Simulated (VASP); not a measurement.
## HfO2: relaxation of cell and atoms with PBE

The system is HfO2.

```
Hf O
1.0
     5.21946    0.00000    0.00000
     0.00000    5.00476    0.00000
     0.00000    0.00000    5.03269
Hf O
4 8
Cartesian
  0.1723 1.3387 1.2151
  2.4375 1.3387 3.7314
  2.7820 3.6661 1.2151
  5.0472 3.6661 3.7314
  1.9201 0.3571 1.9087
  0.6896 0.3571 4.4251
  3.8308 2.3028 2.4776
  3.9984 2.3028 4.9939
  1.3886 2.7020 4.9939
  1.2211 2.7020 2.4776
  4.5298 4.6477 1.9087
  3.2994 4.6477 4.4251
```

* Program: VASP 6.6.1
* Task: relaxation of cell and atoms
* Functional: PBE
* Potentials or basis: VASP PAW PBE potentials, release 64 (Hf_pv, O)
* Cutoff: 600 eV
* k mesh: 4 × 4 × 4
* Occupations: gaussian, width 0.01 eV
* Spin: no spin polarisation
* Dipole correction: no
* Further INCAR settings: ALGO = Normal; EDIFF = 1e-07; IBRION = 2; EDIFFG = -0.002; NSW = 80; ISIF = 3

```yaml
Relaxed_volume: 11.24 Å³/atom
Relaxed_cell: a = 5.266 Å, b = 5.046 Å, c = 5.077 Å, α = 90.00°, β = 90.00°, γ = 90.00°
Space_group_after_relaxing_to_0.1_Å: Pca2_1 (No. 29)
Energy_gained_by_relaxing: 5.2 meV/atom
Ionic_steps: 27
Pressure_after_relaxing: 0.0 GPa
Band_gap_on_the_k_mesh: 4.40 eV (least direct gap 4.61 eV)
```

The path:
```tsv
step	energy change (eV)	largest force (eV/Å)	pressure (GPa)	volume (Å³)
1	0.0000	0.0681	6.08	131.46
2	0.0779	0.2334	-8.34	139.53
3	-0.0575	0.0782	-0.04	134.58
4	-0.0575	0.0762	0.07	134.51
5	-0.0583	0.0553	0.07	134.58
6	-0.0583	0.0487	0.07	134.57
7	-0.0590	0.0325	-0.07	134.68
8	-0.0594	0.0497	-0.32	134.90
9	-0.0598	0.0533	-0.16	134.84
10	-0.0601	0.0609	0.11	134.74
11	-0.0602	0.0630	0.19	134.71
12	-0.0606	0.0461	0.11	134.77
13	-0.0611	0.0330	-0.06	134.91
14	-0.0613	0.0226	-0.04	134.90
15	-0.0615	0.0256	-0.02	134.90
16	-0.0615	0.0368	-0.01	134.89
17	-0.0617	0.0112	0.04	134.88
18	-0.0617	0.0116	0.06	134.87
19	-0.0617	0.0091	-0.06	134.94
20	-0.0617	0.0089	-0.08	134.95
21	-0.0618	0.0058	-0.02	134.92
22	-0.0618	0.0063	-0.01	134.91
23	-0.0618	0.0066	-0.01	134.91
24	-0.0618	0.0042	0.02	134.90
25	-0.0618	0.0054	0.04	134.89
26	-0.0618	0.0019	-0.02	134.92
27	-0.0618	0.0019	0.00	134.91
```

Final structure:
```xyz
12
Lattice="5.2661 0.0000 0.0000 0.0000 5.0463 0.0000 0.0000 0.0000 5.0768" Properties=species:S:1:pos:R:3 pbc="T T T"
Hf    0.1739    1.3456    1.2189
Hf    2.4592    1.3456    3.7573
Hf    2.8069    3.7007    1.2189
Hf    5.0922    3.7007    3.7573
O     1.9253    0.3444    1.9424
O     0.7077    0.3444    4.4809
O     3.8467    2.3327    2.4892
O     4.0525    2.3327    5.0277
O     1.4194    2.7135    5.0277
O     1.2137    2.7135    2.4892
O     4.5584    4.7019    1.9424
O     3.3408    4.7019    4.4809
```

Levels at points of the mesh, in eV from the valence-band top:
```
           k point  band 42  band 43  band 44  band 45  band 46  band 47
(0.00, 0.00, 0.00)    -0.22    -0.10     0.00     4.85     5.09     5.24
(0.50, 0.00, 0.00)    -0.70    -0.40    -0.40     5.10     5.10     5.52
(0.00, 0.50, 0.00)    -0.42    -0.18    -0.14     4.47     4.81     4.90
(0.50, 0.50, 0.00)    -0.67    -0.48    -0.48     4.64     4.64     5.06
(0.00, 0.00, 0.50)    -0.37    -0.27    -0.27     4.56     4.56     5.20
(0.50, 0.00, 0.50)    -0.70    -0.70    -0.70     5.09     5.09     5.09
(0.00, 0.50, 0.50)    -0.98    -0.36    -0.36     4.48     4.48     4.84
(0.50, 0.50, 0.50)    -0.85    -0.85    -0.85     4.60     4.60     4.60
```

It took 35 min on 1 thread of Intel(R) Xeon(R) 6975P-C (Granite Rapids), with other jobs on the host, peak memory 0.36 GiB.

Caveat: spin-orbit coupling is left out, which moves the levels of the heavy elements. A k mesh can miss the band edges.
